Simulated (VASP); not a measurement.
# Mg3CdSe2O2 (I-4m2) in VASP: single point with PBE

Aim: the single point of Mg3CdSe2O2 with PBE.

All numbers are computed with VASP 6.6.1; they aren't measurements. Logs are shortened: lines on timing, memory, paths and dates and some standing lists are left out, and cuts for length are marked.

### Step 1. The cell of the first run

The structure is tetragonal, space group I-4m2 (No. 119). Conventional cell: a = 5.417 Å, b = 5.417 Å, c = 10.321 Å, α = 90.00°, β = 90.00°, γ = 90.00°. Within 2.5 Å of Mg (site symmetry 2mm) lie 1 O at 1.87 Å. Within 3.9 Å of Mg (site symmetry -4m2) lie 4 Se at 2.72 Å and 2 Mg at 3.29 Å and 4 Cd at 3.74 Å and 8 O at 3.74 to 3.83 Å. Cd (site symmetry -4m2) has 8 Mg at 2.80 to 3.74 Å and 2 Se at 2.84 Å and 8 O at 3.74 to 3.83 Å within 3.9 Å. Within 3.2 Å of Se (site symmetry 2mm) lie 3 O at 2.32 to 2.72 Å and 4 Mg at 2.72 to 3.15 Å and 1 Cd at 2.84 Å. Within 3.1 Å of O (site symmetry -4m2) lie 2 Se at 2.32 Å and 4 Mg at 2.80 Å. O (site symmetry -4m2) has 2 Mg at 1.87 Å within 2.5 Å.

The cell was generated, and may not be a known phase.

### Step 2. Single point, PBE

Input file INCAR:

```
SYSTEM = Mg3CdSe2O2
ALGO = Normal
EDIFF = 1E-6
ENCUT = 600
GGA = PE
GGA_COMPAT = .FALSE.
ISIF = 2
ISMEAR = 0
LASPH = .TRUE.
LCHARG = .FALSE.
LREAL = .FALSE.
LWAVE = .FALSE.
NBANDS = 31
NELM = 120
PREC = Accurate
SIGMA = 0.15
```

Input file KPOINTS:

```
k-points
0
G
  3 3 3
  0 0 0
```

Input file POSCAR:

```
Mg3CdSe2O2
1.0
   -2.7083163903      2.7083163903      5.1605728895
    2.7083163903     -2.7083163903      5.1605728895
    2.7083163903      2.7083163903     -5.1605728895
Mg Cd Se O
3 1 2 2
Direct
    0.6815842733      0.6815842733      0.0000000000
    0.3184157267      0.3184157267      0.0000000000
    0.0000000000      0.0000000000      0.0000000000
    0.7500000000      0.2500000000      0.5000000000
    0.4751036027      0.9751036027      0.5000000000
    0.0248963973      0.5248963973      0.5000000000
    0.2500000000      0.7500000000      0.5000000000
    0.5000000000      0.5000000000      0.0000000000
```

Potentials or basis: VASP PAW PBE potentials, release 64 (Mg, Cd, Se, O).

Command:

```sh
$ cat potpaw_PBE.64/Mg/POTCAR potpaw_PBE.64/Cd/POTCAR potpaw_PBE.64/Se/POTCAR potpaw_PBE.64/O/POTCAR > POTCAR
$ mpirun -np 1 vasp_std > vasp.out
```

OUTCAR:

```text
SYSTEM = Mg3CdSe2O2
   EDIFF = 1E-6
   ENCUT = 600
   GGA = PE
   ISIF = 2
   ISMEAR = 0
   LASPH = .TRUE.
   LREAL = .FALSE.
   NELM = 120
   PREC = Accurate

 ion  position               nearest neighbor table
   1  0.682  0.682  0.000-   8 1.87   4 2.80   7 2.80   4 2.80   7 2.80   6 3.15   6 3.15   3 3.29

   2  0.318  0.318  0.000-   8 1.87   7 2.80   4 2.80   7 2.80   4 2.80   5 3.15   5 3.15   3 3.29

   3  0.000  0.000  0.000-   6 2.72   5 2.72   6 2.72   5 2.72   2 3.29   1 3.29
   4  0.750  0.250  0.500-   2 2.80   1 2.80   2 2.80   1 2.80   5 2.84   6 2.84
   5  0.475  0.975  0.500-   7 2.32   3 2.72   3 2.72   4 2.84   2 3.15   2 3.15
   6  0.025  0.525  0.500-   7 2.32   3 2.72   3 2.72   4 2.84   1 3.15   1 3.15
   7  0.250  0.750  0.500-   5 2.32   6 2.32   2 2.80   1 2.80   2 2.80   1 2.80
   8  0.500  0.500  0.000-   1 1.87   2 1.87

  LATTYP: Found a body centered tetragonal cell.
 ALAT       =     5.4166327806
 C/A-ratio  =     1.9054542180

  Lattice vectors:

 A1 = (  -2.7083163903,   2.7083163903,   5.1605728895)
 A2 = (   2.7083163903,  -2.7083163903,   5.1605728895)
 A3 = (   2.7083163903,   2.7083163903,  -5.1605728895)

Analysis of symmetry for initial positions (statically):
=====================================================================
 Subroutine PRICEL returns:
 Original cell was already a primitive cell.

 Routine SETGRP: Setting up the symmetry group for a
 body centered tetragonal supercell.

 Subroutine GETGRP returns: Found  8 space group operations
 (whereof  8 operations were pure point group operations)
 out of a pool of 16 trial point group operations.

The static configuration has the point symmetry D_2d.

Analysis of symmetry for dynamics (positions and initial velocities):
=====================================================================
 Subroutine PRICEL returns:
 Original cell was already a primitive cell.

 Routine SETGRP: Setting up the symmetry group for a
 body centered tetragonal supercell.

 Subroutine GETGRP returns: Found  8 space group operations
 (whereof  8 operations were pure point group operations)
 out of a pool of 16 trial point group operations.

The dynamic configuration has the point symmetry D_2d.

 Subroutine INISYM returns: Found  8 space group operations
 (whereof  8 operations are pure point group operations),
 and found     1 'primitive' translations

[... 89 lines left out ...]
   EDIFFG = 0.1E-04   stopping-criterion for IOM
   NSW    =      0    number of steps for IOM
   IBRION =     -1    ionic relax: 0-MD 1-quasi-New 2-CG
   NFREE  =      0    steps in history (QN), initial steepest desc. (CG)
   ISIF   =      2    stress and relaxation
   ISYM   =      2    0-nonsym 1-usesym 2-fastsym
   POTIM  = 0.5000    time-step for ionic-motion
   TEBEG  =    0.0;   TEEND  =   0.0 temperature during run
   PSTRESS=    0.0 pullay stress
   NELECT =      42.0000    total number of electrons
   NUPDOWN=      -1.0000    fix difference up-down
   EMIN   =  10.00;   EMAX   =-10.00  energy-range for DOS
   EFERMI =   0.00;   METHOD = LEGACY
   ISMEAR =     0;   SIGMA  =   0.15  broadening in eV -4-tet -1-fermi 0-gaus
   EFERMI_NEDOS =   21; number of points for ismear=-14 and -15
   IALGO  =     38    algorithm
   IMIX   =      4    mixing-type and parameters
     AMIX     =   0.40;   BMIX     =  1.00
     AMIX_MAG =   1.60;   BMIX_MAG =  1.00
  volume/ion in A,a.u.               =      18.93       127.72
  Fermi-wavevector in a.u.,A,eV,Ry     =   1.067675  2.017613 15.509685  1.139930
  Thomas-Fermi vector in A             =   2.203299
   LORBIT       =      0    0 simple, 1 ext, 2 COOP (PROOUT), +10 PAW based schemes
   GGA     = PE    functional components
   LHFCALC =     F    Hartree Fock is set to
   AEXX    =    0.0000 exact exchange contribution
   IVDW    =     0    specifies the selected vdW correction
   LEPSILON=     F    determine dielectric tensor
   LRPA    =     F    only Hartree local field effects (RPA)
 non-spin polarized calculation
 Gauss-broadening in eV      SIGMA  =   0.15
  energy-cutoff  :      600.00
  volume of cell :      151.41
 maximum number of plane-waves:      5087
 NGX is ok and might be reduce to    54

 number of electron      42.0000006 magnetization

 Free energy of the ion-electron system (eV)
  ---------------------------------------------------
  ext. energy  EPLUGINS =         0.00000000
  ---------------------------------------------------
  free energy    TOTEN  =       -25.38555409 eV

  energy without entropy =      -25.33481187  energy(sigma->0) =      -25.36018298

 E-fermi :   2.9761     XC(G=0):  -9.4659

 val. band max:        2.9430070038   @ k =   0.3333   0.3333   0.0000
 cond. band min:       3.1571102550   @ k =  -0.3333   0.3333   0.3333
 fundamental gap:      0.2141032512
 Fermi energy:         2.9761487259

 k-point     1 :       0.0000    0.0000    0.0000
  band No.  band energies     occupation
      1     -14.8088      2.00000
      2     -14.3078      2.00000
      3      -9.7705      2.00000
      4      -9.7150      2.00000
      5      -6.2253      2.00000
      6      -6.0437      2.00000
[... 193 lines left out ...]
     30       8.4893      0.00000
     31       8.4893      0.00000

------------------------ aborting loop because EDIFF is reached ----------------------------------------

  FORCE on cell =-STRESS in cart. coord.  units (eV):
  Direction    XX          YY          ZZ          XY          YZ          ZX
  --------------------------------------------------------------------------------------
  -------------------------------------------------------------------------------------
  Total       -0.4906113     -0.4906113      0.3358295      0.0000000      0.0000000      0.0000000
  in kB       -5.1914829     -5.1914829      3.5536344      0.0000000      0.0000000      0.0000000
  external PRESSURE =      -2.2764438 kB  Pullay stress =       0.0000000 kB

 VOLUME and BASIS-vectors are now :
 -----------------------------------------------------------------------------
  energy-cutoff  :      600.00
  volume of cell :      151.41
      direct lattice vectors                 reciprocal lattice vectors
    -2.708316390  2.708316390  5.160572890     0.000000000  0.184616540  0.096888468
     2.708316390 -2.708316390  5.160572890     0.184616540  0.000000000  0.096888468
     2.708316390  2.708316390 -5.160572890     0.184616540  0.184616540  0.000000000

 POSITION                                       TOTAL-FORCE (eV/Angst)
 -----------------------------------------------------------------------------------
      0.00000      0.00000      7.03473         0.000000      0.000000      0.066913
      0.00000      0.00000      3.28642        -0.000000     -0.000000     -0.066913
      0.00000      0.00000      0.00000         0.000000     -0.000000     -0.000000
      0.00000      2.70832      2.58029         0.000000     -0.000000      0.000000
      2.70832      0.00000      4.90361        -0.000000      0.000000      0.059455
      2.70832      0.00000      0.25696        -0.000000      0.000000     -0.059455
      2.70832      0.00000      2.58029         0.000000     -0.000000      0.000000
      0.00000      0.00000      5.16057         0.000000     -0.000000     -0.000000
 -----------------------------------------------------------------------------------
    total drift:                                0.000000     -0.000000      0.000000

  FREE ENERGIE OF THE ION-ELECTRON SYSTEM (eV)
  ---------------------------------------------------
  free  energy   TOTEN  =       -25.3855540949 eV

  energy  without entropy=      -25.3348118733  energy(sigma->0) =      -25.36018298
```

stdout:

```text
POSCAR found type information on POSCAR MgCdSeO
 POSCAR found :  4 types and       8 ions
 scaLAPACK will be used
 LDA part: xc-table for (Slater+PW92), standard interpolation
 POSCAR, INCAR and KPOINTS ok, starting setup
 FFT: planning ... GRIDC
 FFT: planning ... GRID_SOFT
 FFT: planning ... GRID
 WAVECAR not read
 entering main loop
```

Run time: 1.7 min. Hardware: 1 thread of AMD EPYC (Zen 3), shared host; peak memory 0.38 GiB.

What came out:

* Free energy: -25.3856 eV
* Pressure: -0.2 GPa
* Largest force: 0.067 eV/Å
* Band gap on the k mesh: zero (bands 21 and 22 overlap by 0.84 eV)

Forces on the atoms (eV/Å):
```
Mg   0.000  0.000  0.067
Mg   0.000  0.000 -0.067
Mg   0.000  0.000  0.000
Cd   0.000  0.000  0.000
Se   0.000  0.000  0.059
Se   0.000  0.000 -0.059
O    0.000  0.000  0.000
O    0.000  0.000  0.000
```

Levels at points of the mesh, in eV from the Fermi level:
| k point | band 17 | band 18 | band 19 | band 20 | band 21 | band 22 | band 23 | band 24 |
| --- | --- | --- | --- | --- | --- | --- | --- | --- |
| (0.00, 0.00, 0.00) | -2.23 | -2.23 | -0.96 | -0.32 | 0.79 | 0.81 | 0.81 | 1.13 |

Caveat: the k points lie up to 0.44 Å⁻¹ apart, too coarse for converged energies and pressures of a metal.

The gap in the log of VASP goes by the Fermi energy; the results here count the filled bands.